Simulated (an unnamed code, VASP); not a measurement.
## WSe2 in VASP and in the unnamed code

Contents of POSCAR:

```
WSe2
1.0
    3.2404358306      0.0000000000      0.0000000000
   -1.6202179153      2.8062997486      0.0000000000
    0.0000000000      0.0000000000     19.3612847342
Se W
2 1
Direct
    0.6666666667      0.3333333333      0.4131957207
    0.6666666667      0.3333333333      0.5868042793
    0.3333333333      0.6666666667      0.5000000000
```

File INCAR.step1:

```
PREC = Accurate
ENCUT = 400
EDIFF = 1E-5
ISMEAR = 0
SIGMA = 0.03
LREAL = F
LASPH = T
NELM = 120
ALGO = Normal
ISIF = 2
LWAVE = T
LCHARG = F
LDIPOL = T
IDIPOL = 3
DIPOL = 0.5 0.5 0.500
NBANDS = 20
GGA = PE
GGA_COMPAT = F
NELMDL = -8
```

The input INCAR.step2:

```
PREC = Accurate
ENCUT = 400
EDIFF = 1E-6
ISMEAR = 0
SIGMA = 0.03
LREAL = F
LASPH = T
NELM = 120
ALGO = Normal
ISIF = 2
LWAVE = F
LCHARG = F
LDIPOL = T
IDIPOL = 3
DIPOL = 0.5 0.5 0.500
GGA = PE
LHFCALC = T
AEXX = 0.25
PRECFOCK = Normal
NBANDS = 20
ISTART = 1
GGA_COMPAT = F
```

The input KPOINTS:

```
Automatic mesh
0
Gamma
  6 6 1
```

Input for the unnamed code:

```yaml
crystal:
  lattice:
    - [3.2404358306, 0.0, 0.0]
    - [-1.6202179153, 2.8062997486, 0.0]
    - [0.0, 0.0, 19.3612847342]
  atoms:
    - { symbol: Se, position: [0.6666666667, 0.3333333333, 0.4131957207] }
    - { symbol: W, position: [0.3333333333, 0.6666666667, 0.5] }
    - { symbol: Se, position: [0.6666666667, 0.3333333333, 0.5868042793] }
basis:
  ecutwfc: 420
kpoints:
  mp_grid: { grid: [6, 6, 1] }
hamiltonian:
  xc: pbe0
  pseudopotentials: { kind: paw, paw: { folder: soft_1 } }
scf:
  occupations: { method: gaussian, width: 0.03 }
  n_extra_bands: 7
  max_iter: 160
output:
  eigenvalues: true
  write_density: true
  write_potential: true
  elf: true
  volumetric_format: npy
efield:
  axis: 3
  dipole_correction: true
```

Alike in both runs: task single point; functional PBE0; k mesh 6 × 6 × 1; occupations gaussian, width 0.03 eV; no spin polarisation.

|  | VASP | unnamed code |
| --- | --- | --- |
| version | VASP 6.6.1 | unnamed code |
| potentials or method | VASP PAW PBE potentials, release 64 (Se, W_sv) | scalar-relativistic, plane waves, PAW |
| plane-wave cutoff (eV) | 400 | 420 |
| valence electrons in the cell | 26 | 46 |

The unnamed code gave:

| Property | Result |
| --- | --- |
| gap on the k mesh at the Fermi level (eV) | 2.86 |
| least direct gap on the mesh (eV) | 2.99 |

Q: What did VASP give for the same quantities?

A: gap on the k mesh at the Fermi level (eV): 2.89; least direct gap on the mesh (eV): 3.01.

VASP's potentials hold 26 valence electrons a cell and the unnamed code's 46, so a difference there can come from the potentials and not from the codes. The unnamed code's warnings: xc potential rough in thin density.

Spin-orbit coupling is off throughout.

Cost of the runs:

- unnamed code: 50 s of wall time on 2 threads of an Intel Xeon Platinum 8488C (Sapphire Rapids), started by `dft run input.yaml --threads 2 --pin off --max-ram 5120MiB --backend cpu --events-out ev --progress --plain --runs-dir out`.

Each time is that of a single run on a host shared with other jobs, which can slow it. A time includes anything else that the run computed. The unnamed code was a development build.
